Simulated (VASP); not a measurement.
Set up this calculation in VASP 6.6.1, as the native input.

```
Task                   : single point
Functional             : BLYP
Potentials or basis    : VASP PAW PBE potentials, release 64 (Mn_pv, S)
Cutoff                 : 500 eV
k mesh                 : 8 × 8 × 8
Occupations            : fermi-dirac, width 0.05 eV
Spin                   : collinear spin, ferromagnetic start
Starting moments       : [5.2, 0.0] μB
Hubbard terms          : Mn d U = 2.9 eV, J = 0.9 eV
Dipole correction      : no
LDAUTYPE               : 1
Hund's J               : 0.9
Further INCAR settings : ALGO = Normal; EDIFF = 1e-06; NBANDS = 20
```

The structure of MnS lies in POSCAR:

```
MnS
1.0
    0.0000000000      2.4958506035      2.4958506035
    2.4958506035      0.0000000000      2.4958506035
    2.4958506035      2.4958506035      0.0000000000
Mn S
1 1
Direct
    0.0000000000      0.0000000000      0.0000000000
    0.5000000000      0.5000000000      0.5000000000
```

One way to write it, as run:

INCAR

```
PREC = Accurate
ENCUT = 500
EDIFF = 1E-6
ISMEAR = -1
SIGMA = 0.05
LREAL = F
LASPH = T
NELM = 200
ALGO = Normal
ISIF = 2
LWAVE = F
LCHARG = T
ISPIN = 2
MAGMOM = 5.2 0
LORBIT = 11
LMAXMIX = 4
LDAU = T
LDAUTYPE = 1
LDAUL = 2 -1
LDAUU = 2.9 0
LDAUJ = 0.9 0
LDAUPRINT = 1
GGA = B5
ALDAX = 1.0
AGGAX = 1.0
AGGAC = 1.0
ALDAC = 0.0
LELF = T
LVHAR = T
NBANDS = 20
GGA_COMPAT = F
```

KPOINTS

```
regular mesh
0
Gamma
  8 8 8
```

Potentials or basis: VASP PAW PBE potentials, release 64 (Mn_pv, S).

Launch:

```sh
$ cat potpaw_PBE.64/Mn_pv/POTCAR potpaw_PBE.64/S/POTCAR > POTCAR
$ mpirun -np 1 vasp_std > vasp.out
```

Results of the run:

- Pressure: 18.8 GPa
- Net moment: 4.71 μB per cell
- Site moments: Mn +4.30; S +0.13 μB
- Valence electrons inside the program's atomic spheres: Mn 11.46; S 3.85

Caveat: the cell stands under pressure; the PAW data sets were made with another functional, which shifts forces and pressure a little; a cell with one magnetic atom can't hold antiferromagnetic order, which such compounds often take.

It took 40 s on 1 thread of Intel Xeon 8481C, on a shared host, peak memory 0.18 GiB.
